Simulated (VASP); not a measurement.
# Al4GaRu2 (P-6m2) in VASP: single point with PBE

Aim: the single point of Al4GaRu2 with PBE.

Program: VASP 6.6.1. These are calculated values, not measurements. Logs are shortened: lines on timing, memory, paths and dates and some standing lists are left out, and cuts for length are marked.

## 1. The cell of the first run

It takes space group P-6m2 (No. 187, hexagonal). The conventional cell has a = 4.230 Å, b = 4.230 Å, c = 7.301 Å, α = 90.00°, β = 90.00°, γ = 120.00°. Within 3.1 Å of Al (site symmetry 3m) lie 4 Al at 2.36 to 2.66 Å and 1 Ga at 2.47 Å and 3 Ru at 2.71 Å. Within 3.5 Å of Al (site symmetry 3m) lie 4 Al at 2.66 to 2.83 Å and 3 Ga at 2.82 Å and 6 Ru at 2.82 to 3.31 Å. Ga (site symmetry -6m2) has 3 Ru at 2.44 Å and 8 Al at 2.47 to 2.82 Å within 3.2 Å. Within 3.2 Å of Ru (site symmetry -6m2) lie 3 Ga at 2.44 Å and 6 Al at 2.82 Å. Within 3.7 Å of Ru (site symmetry -6m2) lie 12 Al at 2.71 to 3.31 Å and 2 Ru at 3.65 Å.

The cell was generated, and may not be a known phase.

## 2. Single point, PBE

Contents of INCAR:

```
ALGO = Normal
EDIFF = 1E-6
ENCUT = 500
GGA = PE
GGA_COMPAT = F
ISIF = 2
ISMEAR = 0
LASPH = T
LCHARG = F
LREAL = F
LWAVE = F
NBANDS = 36
NELM = 120
PREC = Accurate
SIGMA = 0.2
```

Contents of KPOINTS:

```
k-points
0
Gamma
  5 5 2
```

Contents of POSCAR:

```
Al4GaRu2
1.0
    4.2298005626     -0.0000000030      0.0000000000
   -2.1149002787      3.6631147417      0.0000000000
    0.0000000000      0.0000000000      7.3014804923
Al Ga Ru
4 1 2
Direct
    0.3333333333      0.6666666667      0.6613011789
    0.3333333333      0.6666666667      0.3386988211
    0.0000000000      0.0000000000      0.8061179608
    0.0000000000      0.0000000000      0.1938820392
    0.3333333333      0.6666666667      0.0000000000
    0.6666666667      0.3333333333      0.0000000000
    0.6666666667      0.3333333333      0.5000000000
```

Potentials or basis: VASP PAW PBE potentials, release 64 (Al, Ga_d, Ru_pv).

Started as:

```
> cat potpaw_PBE.64/Al/POTCAR potpaw_PBE.64/Ga_d/POTCAR potpaw_PBE.64/Ru_pv/POTCAR > POTCAR
> mpirun -np 1 vasp_std > vasp.out
```

OUTCAR:

```text
EDIFF = 1E-6
   ENCUT = 500
   GGA = PE
   ISIF = 2
   ISMEAR = 0
   LASPH = T
   LREAL = F
   NELM = 120
   PREC = Accurate

 ion  position               nearest neighbor table
   1  0.333  0.667  0.661-   2 2.36   5 2.47   3 2.66   3 2.66   3 2.66   7 2.71   7 2.71   7 2.71

   2  0.333  0.667  0.339-   1 2.36   5 2.47   4 2.66   4 2.66   4 2.66   7 2.71   7 2.71   7 2.71

   3  0.000  0.000  0.806-   1 2.66   1 2.66   1 2.66   6 2.82   5 2.82   6 2.82   5 2.82   5 2.82
                             6 2.82   4 2.83   7 3.31   7 3.31   7 3.31
   4  0.000  0.000  0.194-   2 2.66   2 2.66   2 2.66   6 2.82   5 2.82   6 2.82   5 2.82   5 2.82
                             6 2.82   3 2.83   7 3.31   7 3.31   7 3.31
   5  0.333  0.667  0.000-   6 2.44   6 2.44   6 2.44   1 2.47   2 2.47   3 2.82   4 2.82   4 2.82
                             3 2.82   4 2.82   3 2.82
   6  0.667  0.333  0.000-   5 2.44   5 2.44   5 2.44   3 2.82   4 2.82   3 2.82   4 2.82   3 2.82
                             4 2.82
   7  0.667  0.333  0.500-   1 2.71   2 2.71   1 2.71   2 2.71   1 2.71   2 2.71   3 3.31   4 3.31
                             3 3.31   4 3.31   3 3.31   4 3.31

  LATTYP: Found a hexagonal cell.
 ALAT       =     4.2298005626
 C/A-ratio  =     1.7261997071

  Lattice vectors:

 A1 = (   4.2298005626,  -0.0000000030,   0.0000000000)
 A2 = (  -2.1149002787,   3.6631147417,   0.0000000000)
 A3 = (   0.0000000000,   0.0000000000,   7.3014804923)

Analysis of symmetry for initial positions (statically):
=====================================================================
 Subroutine PRICEL returns:
 Original cell was already a primitive cell.

 Routine SETGRP: Setting up the symmetry group for a
 hexagonal supercell.

 Subroutine GETGRP returns: Found 12 space group operations
 (whereof 12 operations were pure point group operations)
 out of a pool of 24 trial point group operations.

The static configuration has the point symmetry D_3h.

Analysis of symmetry for dynamics (positions and initial velocities):
=====================================================================
 Subroutine PRICEL returns:
 Original cell was already a primitive cell.

 Routine SETGRP: Setting up the symmetry group for a
 hexagonal supercell.

 Subroutine GETGRP returns: Found 12 space group operations
 (whereof 12 operations were pure point group operations)
 out of a pool of 24 trial point group operations.

The dynamic configuration has the point symmetry D_3h.

 Subroutine INISYM returns: Found 12 space group operations
 (whereof 12 operations are pure point group operations),
 and found     1 'primitive' translations

----------------------------------------------------------------------------------------

                                     Primitive cell

  volume of cell :     113.1309

  direct lattice vectors                    reciprocal lattice vectors
     4.229800563 -0.000000003  0.000000000     0.236417766  0.136495861  0.000000000
    -2.114900279  3.663114742  0.000000000     0.000000000  0.272991722  0.000000000
     0.000000000  0.000000000  7.301480492     0.000000000  0.000000000  0.136958525

  length of vectors
     4.229800563  4.229800563  7.301480492     0.272991722  0.272991722  0.136958525

  position of ions in fractional coordinates (direct lattice)
     0.333333333  0.666666667  0.661301179
     0.333333333  0.666666667  0.338698821
     0.000000000  0.000000000  0.806117961
     0.000000000  0.000000000  0.193882039
     0.333333333  0.666666667  0.000000000
     0.666666667  0.333333333  0.000000000
     0.666666667  0.333333333  0.500000000

  ion indices of the primitive-cell ions
   primitive index   ion index
                 1           1
                 2           2
                 3           3
                 4           4
                 5           5
                 6           6
                 7           7

----------------------------------------------------------------------------------------

 KPOINTS: k-points

Automatic generation of k-mesh.
 Grid dimensions read from file:
 generate k-points for:    5    5    2

 Generating k-lattice:

  Cartesian coordinates                     Fractional coordinates (reciprocal lattice)
     0.047283553  0.027299172  0.000000000     0.200000000 -0.000000000  0.000000000
     0.000000000  0.054598344  0.000000000     0.000000000  0.200000000  0.000000000
     0.000000000  0.000000000  0.068479263     0.000000000  0.000000000  0.500000000

  Length of vectors
     0.054598344  0.054598344  0.068479263

  Shift w.r.t. Gamma in fractional coordinates (k-lattice)
     0.000000000  0.000000000  0.000000000

 Subroutine IBZKPT returns following result:
 ===========================================

 Found     10 irreducible k-points:

 Following reciprocal coordinates:
            Coordinates               Weight
  0.000000  0.000000  0.000000      1.000000
  0.200000  0.000000  0.000000      6.000000
  0.400000  0.000000  0.000000      6.000000
  0.200000  0.200000  0.000000      6.000000
  0.400000  0.200000  0.000000      6.000000
  0.000000  0.000000  0.500000      1.000000
  0.200000  0.000000  0.500000      6.000000
  0.400000  0.000000  0.500000      6.000000
  0.200000  0.200000  0.500000      6.000000
  0.400000  0.200000  0.500000      6.000000
   k-points           NKPTS =     10   k-points in BZ     NKDIM =     10   number of bands    NBANDS=     36
   number of dos      NEDOS =    301   number of ions     NIONS =      7
   total plane-waves  NPLWV =  55296
   dimension x,y,z NGX =    32 NGY =   32 NGZ =   54
   dimension x,y,z NGXF=    64 NGYF=   64 NGZF=  108
   ions per type =               4   1   2
   NGX,Y,Z   is equivalent  to a cutoff of  12.58, 12.58, 12.30 a.u.
   NGXF,Y,Z  is equivalent  to a cutoff of  25.15, 25.15, 24.59 a.u.
 SYSTEM =  unknown system
   PREC   = accura    normal or accurate (medium, high low for compatibility)
   ISTART =      0    job   : 0-new  1-cont  2-samecut
   ICHARG =      2    charge: 1-file 2-atom 10-const
   ISPIN  =      1    spin polarized calculation?
   LNONCOLLINEAR =      F non collinear calculations
   LSORBIT =      F    spin-orbit coupling
   LASPH  =      T    aspherical Exc in radial PAW
   ENCUT  =  500.0 eV  36.75 Ry    6.06 a.u.   7.71  7.71 13.31*2*pi/ulx,y,z
   NELM   =    120;   NELMIN=  2; NELMDL= -5     # of ELM steps
   EDIFF  = 0.1E-05   stopping-criterion for ELM
   LREAL  =      F    real-space projection
   EDIFFG = 0.1E-04   stopping-criterion for IOM
   NSW    =      0    number of steps for IOM
   IBRION =     -1    ionic relax: 0-MD 1-quasi-New 2-CG
   NFREE  =      0    steps in history (QN), initial steepest desc. (CG)
   ISIF   =      2    stress and relaxation
   ISYM   =      2    0-nonsym 1-usesym 2-fastsym
   POTIM  = 0.5000    time-step for ionic-motion
   TEBEG  =    0.0;   TEEND  =   0.0 temperature during run
   PSTRESS=    0.0 pullay stress
   NELECT =      53.0000    total number of electrons
   NUPDOWN=      -1.0000    fix difference up-down
   EMIN   =  10.00;   EMAX   =-10.00  energy-range for DOS
   EFERMI =   0.00;   METHOD = LEGACY
   ISMEAR =     0;   SIGMA  =   0.20  broadening in eV -4-tet -1-fermi 0-gaus
   EFERMI_NEDOS =   21; number of points for ismear=-14 and -15
   IALGO  =     38    algorithm
   IMIX   =      4    mixing-type and parameters
     AMIX     =   0.40;   BMIX     =  1.00
     AMIX_MAG =   1.60;   BMIX_MAG =  1.00
  volume/ion in A,a.u.               =      16.16       109.06
  Fermi-wavevector in a.u.,A,eV,Ry     =   1.271471  2.402731 21.995690  1.616638
  Thomas-Fermi vector in A             =   2.404402
   LORBIT       =      0    0 simple, 1 ext, 2 COOP (PROOUT), +10 PAW based schemes
   GGA     = PE    functional components
   LHFCALC =     F    Hartree Fock is set to
   AEXX    =    0.0000 exact exchange contribution
   IVDW    =     0    specifies the selected vdW correction
   LEPSILON=     F    determine dielectric tensor
   LRPA    =     F    only Hartree local field effects (RPA)
 non-spin polarized calculation
 Gauss-broadening in eV      SIGMA  =   0.20
  energy-cutoff  :      500.00
  volume of cell :      113.13
 maximum number of plane-waves:      2901
 NGX is ok and might be reduce to    32

 number of electron      53.0000012 magnetization

 Free energy of the ion-electron system (eV)
  ---------------------------------------------------
  ext. energy  EPLUGINS =         0.00000000
  ---------------------------------------------------
  free energy    TOTEN  =       -34.71389228 eV

  energy without entropy =      -34.62556460  energy(sigma->0) =      -34.66972844

 E-fermi :   8.4731     XC(G=0): -11.1846

 val. band max:        8.4114863064   @ k =   0.0000   0.0000   0.0000
 cond. band min:       8.4820173314   @ k =   0.4000   0.2000   0.0000
 fundamental gap:      0.0705310250
 Fermi energy:         8.4730753377

 k-point     1 :       0.0000    0.0000    0.0000
  band No.  band energies     occupation
      1     -33.7885      2.00000
      2     -33.7885      2.00000
      3     -33.7527      2.00000
      4     -33.7377      2.00000
      5     -33.7377      2.00000
      6     -33.6735      2.00000
[... 28 lines left out ...]
     35      13.0665      0.00000
     36      13.5319      0.00000

 k-point     2 :       0.2000    0.0000    0.0000
  band No.  band energies     occupation
      1     -33.7908      2.00000
      2     -33.7889      2.00000
      3     -33.7525      2.00000
      4     -33.7393      2.00000
      5     -33.7381      2.00000
      6     -33.6733      2.00000
[... 28 lines left out ...]
     35      12.4208      0.00000
     36      12.9296      0.00000
[... 271 lines left out ...]
     35      12.8235      0.00000
     36      12.9799      0.00000

 k-point    10 :       0.4000    0.2000    0.5000
  band No.  band energies     occupation
      1     -33.7944      2.00000
      2     -33.7911      2.00000
      3     -33.7510      2.00000
      4     -33.7419      2.00000
      5     -33.7399      2.00000
      6     -33.6741      2.00000
[... 28 lines left out ...]
     35      12.8040      0.00000
     36      14.9356      0.00000

------------------------ aborting loop because EDIFF is reached ----------------------------------------

  FORCE on cell =-STRESS in cart. coord.  units (eV):
  Direction    XX          YY          ZZ          XY          YZ          ZX
  --------------------------------------------------------------------------------------
  -------------------------------------------------------------------------------------
  Total        0.1299610      0.1299610     -0.0401540      0.0000000     -0.0000000      0.0000000
  in kB        1.8405277      1.8405277     -0.5686666      0.0000000     -0.0000000      0.0000000
  external PRESSURE =       1.0374629 kB  Pullay stress =       0.0000000 kB

 VOLUME and BASIS-vectors are now :
 -----------------------------------------------------------------------------
  energy-cutoff  :      500.00
  volume of cell :      113.13
      direct lattice vectors                 reciprocal lattice vectors
     4.229800563 -0.000000003  0.000000000     0.236417766  0.136495861  0.000000000
    -2.114900279  3.663114742  0.000000000     0.000000000  0.272991722  0.000000000
     0.000000000  0.000000000  7.301480492     0.000000000  0.000000000  0.136958525

 POSITION                                       TOTAL-FORCE (eV/Angst)
 -----------------------------------------------------------------------------------
      0.00000      2.44208      4.82848        -0.000000      0.000000     -0.002483
      0.00000      2.44208      2.47300        -0.000000      0.000000      0.002483
      0.00000      0.00000      5.88585        -0.000000      0.000000      0.002436
      0.00000      0.00000      1.41563        -0.000000      0.000000     -0.002436
      0.00000      2.44208      0.00000         0.000000      0.000000      0.000000
      2.11490      1.22104      0.00000        -0.000000     -0.000000      0.000000
      2.11490      1.22104      3.65074         0.000000     -0.000000      0.000000
 -----------------------------------------------------------------------------------
    total drift:                                0.000003     -0.000002     -0.000000

  FREE ENERGIE OF THE ION-ELECTRON SYSTEM (eV)
  ---------------------------------------------------
  free  energy   TOTEN  =       -34.7138922844 eV

  energy  without entropy=      -34.6255646031  energy(sigma->0) =      -34.66972844
```

It took 48 s on 1 thread of AMD EPYC (Zen 3), shared host; peak memory 0.2 GiB.

Results:

```
Free energy            : -34.7139 eV
Pressure               : 0.1 GPa
Band gap on the k mesh : zero (an odd number of electrons rules out a gap without spin polarisation)
```

Forces in eV/Å, atoms in the order of the input:
```
Al   0.000  0.000 -0.002
Al   0.000  0.000  0.002
Al   0.000  0.000  0.002
Al   0.000  0.000 -0.002
Ga   0.000  0.000  0.000
Ru   0.000  0.000  0.000
Ru   0.000  0.000  0.000
```

Caveat: the k points lie up to 0.43 Å⁻¹ apart, too coarse for converged energies and pressures of a metal.

The gap in the log of VASP goes by the Fermi energy; the results here count the filled bands.